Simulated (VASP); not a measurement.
# Ti25O48 (a cell with a defect) in VASP: single point with r2SCAN

Aim: the single point of Ti25O48 (a cell with a defect) with r2SCAN.

All numbers are computed with VASP 6.6.1; they aren't measurements. Logs are shortened: lines on timing, memory, paths and dates and some standing lists are left out, and cuts for length are marked.

## (1) The cell of the first run

The cell holds a defect, 73 atoms: a = 9.183 Å, b = 9.183 Å, c = 8.817 Å, α = 90.00°, β = 90.00°, γ = 90.00°.

## (2) Single point, r2SCAN

File POSCAR:

```
Ti25O48
1.0
    9.1828280000      0.0000000000      0.0000000000
    0.0000000000      9.1828280000      0.0000000000
    0.0000000000      0.0000000000      8.8166120000
Ti O
25 48
Direct
    0.0036310000      0.9975310000      0.0018450000
    0.0007920000      0.9995350000      0.3385380000
    0.0039330000      0.9978690000      0.6749670000
    0.0026780000      0.5096970000      0.0039850000
    0.0061390000      0.5081040000      0.3403980000
    0.0033160000      0.5099880000      0.6769500000
    0.5017110000      0.0106200000      0.0044720000
    0.5185480000      0.9752480000      0.3392940000
    0.5012070000      0.0109410000      0.6732860000
    0.5057360000      0.4967000000      0.0058560000
    0.4880410000      0.5324260000      0.3396360000
    0.5051210000      0.4968350000      0.6744680000
    0.2346280000      0.2518290000      0.1682610000
    0.2346670000      0.2521210000      0.5113830000
    0.2551280000      0.2610370000      0.8402530000
    0.2505920000      0.7567860000      0.1712830000
    0.2506780000      0.7572250000      0.5091930000
    0.2619710000      0.7528400000      0.8401150000
    0.7722500000      0.2552970000      0.1672820000
    0.7722750000      0.2558770000      0.5104450000
    0.7515480000      0.2464590000      0.8385210000
    0.7562150000      0.7505240000      0.1696130000
    0.7561150000      0.7507260000      0.5073690000
    0.7449500000      0.7545360000      0.8385670000
    0.5034020000      0.2538750000      0.3392410000
    0.1573210000      0.1513970000      0.0015160000
    0.1599110000      0.1486230000      0.3401840000
    0.1580180000      0.1508430000      0.6773270000
    0.1578210000      0.6566370000      0.0042910000
    0.1603890000      0.6517680000      0.3389570000
    0.1585310000      0.6558250000      0.6741220000
    0.6605210000      0.1535050000      0.0093550000
    0.6768160000      0.1373510000      0.3390620000
    0.6603680000      0.1539900000      0.6686970000
    0.6603400000      0.6465370000      0.0066450000
    0.6565040000      0.6550770000      0.3392070000
    0.6596290000      0.6471540000      0.6718780000
    0.3464160000      0.3536400000      0.0099690000
    0.3298440000      0.3702930000      0.3396480000
    0.3461050000      0.3540960000      0.6694280000
    0.3471270000      0.8603590000      0.0068600000
    0.3500640000      0.8526860000      0.3395460000
    0.3464070000      0.8610500000      0.6720900000
    0.8487020000      0.3568210000      0.0013540000
    0.8467650000      0.3589790000      0.3384720000
    0.8493450000      0.3562530000      0.6772610000
    0.8481580000      0.8518210000      0.0045250000
    0.8464200000      0.8557910000      0.3398300000
    0.8488260000      0.8510330000      0.6743380000
    0.0927390000      0.4016840000      0.1699440000
    0.0917700000      0.4011640000      0.5081540000
    0.1005480000      0.4075690000      0.8394140000
    0.0978390000      0.9021570000      0.1741510000
    0.0971280000      0.9014000000      0.5048310000
    0.0996090000      0.9021760000      0.8393710000
    0.5879450000      0.3898720000      0.1838040000
    0.5987000000      0.3989920000      0.8393300000
    0.5986480000      0.8966430000      0.1632560000
    0.5999100000      0.8978090000      0.5160030000
    0.5971360000      0.9058040000      0.8392520000
    0.4182300000      0.1165280000      0.1842730000
    0.4188190000      0.1177990000      0.4948630000
    0.4079600000      0.1084720000      0.8395200000
    0.4067390000      0.6099930000      0.1627450000
    0.4080960000      0.6109730000      0.5155700000
    0.4095460000      0.6017840000      0.8394500000
    0.9148360000      0.1062720000      0.1704870000
    0.9138560000      0.1059030000      0.5087630000
    0.9062580000      0.1001160000      0.8393360000
    0.9096150000      0.6062810000      0.1738540000
    0.9087450000      0.6053260000      0.5045560000
    0.9071460000      0.6054800000      0.8392280000
    0.5884100000      0.3911540000      0.4943830000
```

File INCAR.step1:

```
SYSTEM = Ti25O48
ALGO = Normal ; EDIFF = 1E-5
ENCUT = 580 ; GGA = PE
GGA_COMPAT = .FALSE. ; ISMEAR = -1
ISYM = 0 ; LASPH = .TRUE.
LCHARG = .FALSE. ; LREAL = Auto
LWAVE = .TRUE. ; NBANDS = 336
NCORE = 4 ; NELM = 120
PREC = Accurate ; SIGMA = 0.05
```

File INCAR.step2:

```
SYSTEM = Ti25O48
ALGO = Normal ; EDIFF = 1E-6
ENCUT = 580 ; GGA_COMPAT = .FALSE.
ISIF = 2 ; ISMEAR = -1
ISTART = 1 ; ISYM = 0
LASPH = .TRUE. ; LCHARG = .FALSE.
LMIXTAU = .TRUE. ; LREAL = Auto
LWAVE = .FALSE. ; METAGGA = R2SCAN
NBANDS = 336 ; NCORE = 4
NELM = 120 ; PREC = Accurate
SIGMA = 0.05
```

File KPOINTS:

```
Automatic mesh
0
Gamma
  1 1 1
  0.25 0.25 0.25
```

Potentials or basis: VASP PAW PBE potentials, release 64 (Ti_sv, O).

Started as:

```bash
$ cat potpaw_PBE.64/Ti_sv/POTCAR potpaw_PBE.64/O/POTCAR > POTCAR
$ cp INCAR.step1 INCAR
$ mpirun -np 4 vasp_std > vasp.out
$ cp INCAR.step2 INCAR
$ mpirun -np 4 vasp_std > vasp.out
```

OUTCAR:

```text
SYSTEM = Ti25O48
   EDIFF = 1E-6
   ENCUT = 580
   ISIF = 2
   ISMEAR = -1
   ISTART = 1
   ISYM = 0
   LASPH = .TRUE.
   LREAL = Auto
   METAGGA = R2SCAN
   NELM = 120
   PREC = Accurate

 ion  position               nearest neighbor table
   1  0.004  0.998  0.002-  55 1.90  69 1.93  53 1.96  47 1.96  67 1.97  26 2.00   3 2.88
   2  0.001  1.000  0.339-  53 1.92  54 1.94  48 1.94  67 1.94  68 1.96  27 2.00
   3  0.004  0.998  0.675-  55 1.91  54 1.94  69 1.95  68 1.95  49 1.96  28 1.99   1 2.88
   4  0.003  0.510  0.004-  72 1.91  70 1.94  52 1.95  50 1.95  29 1.96  44 1.99   6 2.88
   5  0.006  0.508  0.340-  71 1.92  30 1.94  70 1.94  51 1.94  50 1.96  45 2.00
   6  0.003  0.510  0.677-  72 1.90  52 1.93  31 1.96  71 1.96  51 1.97  46 2.00   4 2.88
   7  0.502  0.011  0.004-  63 1.91  60 1.95  58 1.96  32 1.96  41 1.98  61 2.01   9 2.92
   8  0.519  0.975  0.339-  58 1.86  59 1.87  42 1.91  33 2.08  61 2.10  62 2.11  25 2.56
   9  0.501  0.011  0.673-  63 1.92  59 1.96  60 1.96  34 1.97  43 1.98  62 2.00   7 2.92
  10  0.506  0.497  0.006-  57 1.92  64 1.96  66 1.97  38 1.97  35 1.98  56 2.00
  11  0.488  0.532  0.340-  65 1.86  64 1.87  36 1.91  39 2.08  73 2.10  56 2.11  25 2.56
  12  0.505  0.497  0.674-  57 1.91  66 1.95  40 1.96  65 1.96  37 1.98  73 2.01
  13  0.235  0.252  0.168-  26 1.88  50 1.90  27 1.91  38 1.97  39 2.06  61 2.10  25 2.89  15 2.90
[... 14 lines left out ...]
  22  0.756  0.751  0.170-  47 1.92  70 1.93  35 1.94  36 1.96  48 1.97  58 1.97  24 2.92
  23  0.756  0.751  0.507-  49 1.93  71 1.94  37 1.95  48 1.95  36 1.95  59 1.97
  24  0.745  0.755  0.839-  37 1.94  60 1.94  35 1.95  49 1.95  47 1.96  72 2.02  22 2.92
  25  0.503  0.254  0.339-  33 1.92  39 1.92  56 2.01  62 2.01  61 2.02  73 2.02  11 2.56   8 2.56
                            13 2.89  20 2.89  14 2.90  19 2.90
  26  0.157  0.151  0.002-  13 1.88  15 1.96   1 2.00
  27  0.160  0.149  0.340-  14 1.91  13 1.91   2 2.00
  28  0.158  0.151  0.677-  14 1.87  15 1.97   3 1.99
  29  0.158  0.657  0.004-  16 1.93  18 1.95   4 1.96
  30  0.160  0.652  0.339-   5 1.94  16 1.95  17 1.97
  31  0.159  0.656  0.674-  17 1.92   6 1.96  18 1.96
  32  0.661  0.154  0.009-  21 1.92   7 1.96  19 1.97
  33  0.677  0.137  0.339-  25 1.92  19 2.06  20 2.06   8 2.08
  34  0.660  0.154  0.669-  21 1.91   9 1.97  20 1.97
  35  0.660  0.647  0.007-  22 1.94  24 1.95  10 1.98
  36  0.657  0.655  0.339-  11 1.91  23 1.95  22 1.96
  37  0.660  0.647  0.672-  24 1.94  23 1.95  12 1.98
  38  0.346  0.354  0.010-  15 1.91  10 1.97  13 1.97
  39  0.330  0.370  0.340-  25 1.92  13 2.06  14 2.06  11 2.08
  40  0.346  0.354  0.669-  15 1.92  12 1.96  14 1.97
  41  0.347  0.860  0.007-  18 1.94  16 1.95   7 1.98
  42  0.350  0.853  0.340-   8 1.91  16 1.95  17 1.96
[... 17 lines left out ...]
  60  0.597  0.906  0.839-  24 1.94   7 1.95   9 1.96
  61  0.418  0.117  0.184-   7 2.01  25 2.02   8 2.10  13 2.10
  62  0.419  0.118  0.495-   9 2.00  25 2.01  14 2.10   8 2.11
  63  0.408  0.108  0.840-   7 1.91   9 1.92  15 1.98
  64  0.407  0.610  0.163-  11 1.87  10 1.96  16 1.97
  65  0.408  0.611  0.516-  11 1.86  12 1.96  17 1.97
  66  0.410  0.602  0.839-  18 1.94  12 1.95  10 1.97
[... 239 lines left out ...]
   EMIN   =  10.00;   EMAX   =-10.00  energy-range for DOS
   EFERMI =   0.00;   METHOD = LEGACY
   ISMEAR =    -1;   SIGMA  =   0.05  broadening in eV -4-tet -1-fermi 0-gaus
   EFERMI_NEDOS =   21; number of points for ismear=-14 and -15
   IALGO  =     38    algorithm
   IMIX   =      4    mixing-type and parameters
     AMIX     =   0.40;   BMIX     =  1.00
     AMIX_MAG =   1.60;   BMIX_MAG =  1.00
  volume/ion in A,a.u.               =      10.18        68.73
  Fermi-wavevector in a.u.,A,eV,Ry     =   1.513965  2.860978 31.185763  2.292089
  Thomas-Fermi vector in A             =   2.623685
   LORBIT       =      0    0 simple, 1 ext, 2 COOP (PROOUT), +10 PAW based schemes
   METAGGA = R2SCAN    functional components
   LHFCALC =     F    Hartree Fock is set to
   AEXX    =    0.0000 exact exchange contribution
   IVDW    =     0    specifies the selected vdW correction
   LEPSILON=     F    determine dielectric tensor
   LRPA    =     F    only Hartree local field effects (RPA)
 non-spin polarized calculation
  energy-cutoff  :      580.00
  volume of cell :      743.45
 maximum number of plane-waves:     23578
   NGX = 37   NGY = 37   NGZ = 35

 number of electron     588.0000018 magnetization

 Free energy of the ion-electron system (eV)
  ---------------------------------------------------
  ext. energy  EPLUGINS =         0.00000000
  ---------------------------------------------------
  free energy    TOTEN  =      -851.50806146 eV

  energy without entropy =     -851.29610348  energy(sigma->0) =     -851.40208247

 E-fermi :   7.4423     XC(G=0): -12.3195

 val. band max:        7.4313013029   @ k =  -0.2500  -0.2500   0.2500
 cond. band min:       7.4473054032   @ k =   0.2500  -0.2500   0.2500
 fundamental gap:      0.0160041003
 Fermi energy:         7.4423348430

 k-point     1 :       0.2500    0.2500    0.2500
  band No.  band energies     occupation
      1     -53.9806      2.00000
      2     -53.9800      2.00000
      3     -53.9608      2.00000
      4     -53.9594      2.00000
      5     -53.9558      2.00000
      6     -53.9557      2.00000
[... 1225 lines left out ...]
    305       7.8637      0.00044
    306       7.8858      0.00028
 [bands above 306 left out]

------------------------ aborting loop because EDIFF is reached ----------------------------------------

  FORCE on cell =-STRESS in cart. coord.  units (eV):
  Direction    XX          YY          ZZ          XY          YZ          ZX
  --------------------------------------------------------------------------------------
  -------------------------------------------------------------------------------------
  Total       37.8605034     22.5355106     36.5456149     -5.6785657     -0.0836943     -0.1364994
  in kB       81.5910154     48.5649959     78.7573741    -12.2375537     -0.1803649     -0.2941621
  external PRESSURE =      69.6377951 kB  Pullay stress =       0.0000000 kB

 VOLUME and BASIS-vectors are now :
 -----------------------------------------------------------------------------
  energy-cutoff  :      580.00
  volume of cell :      743.45
      direct lattice vectors                 reciprocal lattice vectors
     9.182828000  0.000000000  0.000000000     0.108898914  0.000000000  0.000000000
     0.000000000  9.182828000  0.000000000     0.000000000  0.108898914  0.000000000
     0.000000000  0.000000000  8.816612000     0.000000000  0.000000000  0.113422253

 POSITION                                       TOTAL-FORCE (eV/Angst)
 -----------------------------------------------------------------------------------
      0.03334      9.16016      0.01627        -0.003640     -0.033724      0.055328
      0.00727      9.17856      2.98476         0.008031     -0.066000      0.042399
      0.03612      9.16326      5.95092        -0.042513     -0.061834      0.044595
      0.02459      4.68046      0.03513         0.045094      0.065343     -0.062498
      0.05637      4.66583      3.00116        -0.019797      0.064737     -0.055343
      0.03045      4.68313      5.96841        -0.004756      0.029837     -0.049876
[... 65 lines left out ...]
      8.33017      5.56002      7.39915        -0.087531      0.078365      0.019861
      5.40327      3.59190      4.35878         0.109592     -0.085285      0.060850
 -----------------------------------------------------------------------------------
    total drift:                                0.009545      0.005790     -0.016978

  FREE ENERGIE OF THE ION-ELECTRON SYSTEM (eV)
  ---------------------------------------------------
  free  energy   TOTEN  =      -851.5080614580 eV

  energy  without entropy=     -851.2961034762  energy(sigma->0) =     -851.40208247
```

It took 40 min on 4 MPI ranks of Intel Xeon Platinum 8488C (Sapphire Rapids), shared host; peak memory 0.42 GiB.

Results:

```
Free energy            : -851.5081 eV
Pressure               : 7.0 GPa
Largest force          : 0.173 eV/Å
Band gap on the k mesh : 0.06 eV
```

Forces on the atoms (eV/Å):
```
Ti  -0.004 -0.034  0.055
Ti   0.008 -0.066  0.042
Ti  -0.043 -0.062  0.045
Ti   0.045  0.065 -0.062
Ti  -0.020  0.065 -0.055
Ti  -0.005  0.030 -0.050
Ti   0.011 -0.104  0.102
Ti  -0.099  0.068 -0.018
Ti   0.035 -0.080 -0.015
Ti  -0.041  0.077 -0.014
Ti   0.102 -0.067  0.010
Ti  -0.022  0.104 -0.109
Ti  -0.043 -0.044 -0.097
Ti  -0.039 -0.009  0.125
Ti  -0.041 -0.031 -0.060
Ti  -0.078  0.024 -0.134
Ti  -0.058 -0.010 -0.007
Ti  -0.101  0.052  0.047
Ti   0.038  0.015 -0.110
Ti   0.032  0.049  0.090
Ti   0.046  0.042  0.048
Ti   0.051  0.012  0.001
Ti   0.071 -0.019  0.136
Ti   0.096 -0.046 -0.043
Ti  -0.003 -0.004  0.010
O   -0.067 -0.050  0.070
O   -0.111 -0.047 -0.043
O   -0.103 -0.042 -0.054
O   -0.051 -0.093  0.066
O   -0.038 -0.057  0.078
O   -0.069 -0.076 -0.040
O   -0.077 -0.071  0.018
O    0.054 -0.002  0.008
O   -0.089 -0.064 -0.003
O   -0.128 -0.106  0.023
O   -0.088  0.020 -0.035
O   -0.089 -0.110  0.010
O    0.083  0.064  0.010
O   -0.049  0.006 -0.013
O    0.088  0.074 -0.022
O    0.086  0.113 -0.010
O    0.094 -0.022  0.027
O    0.131  0.111 -0.019
O    0.098  0.031  0.055
O    0.113  0.046  0.036
O    0.070  0.047 -0.064
O    0.070  0.077  0.044
O    0.032  0.054 -0.079
O    0.052  0.092 -0.058
O   -0.019 -0.032  0.078
O    0.045 -0.031  0.000
O    0.025 -0.083  0.016
O   -0.005 -0.015 -0.049
O    0.036  0.000 -0.001
O    0.091 -0.081 -0.013
O    0.121  0.007 -0.056
O   -0.019 -0.072  0.012
O    0.056 -0.031 -0.052
O   -0.046 -0.046  0.008
O   -0.028  0.059 -0.016
O   -0.102  0.082 -0.054
O   -0.125 -0.002  0.054
O    0.017  0.079 -0.012
O    0.061  0.024 -0.003
O   -0.061  0.037  0.063
O    0.039 -0.063  0.022
O   -0.038  0.032  0.004
O    0.030  0.029 -0.077
O   -0.029  0.081 -0.015
O   -0.036 -0.004  0.017
O    0.013  0.018  0.051
O   -0.088  0.078  0.020
O    0.110 -0.085  0.061
```

Stress tensor (GPa, compression positive):
```
 8.16 -1.22 -0.03
-1.22  4.86 -0.02
-0.03 -0.02  7.88
```

Caveat: the smearing spreads over this small gap; the PAW data sets were made with another functional, which shifts forces and pressure a little.

The gap in the log of VASP goes by the Fermi energy; the results here count the filled bands.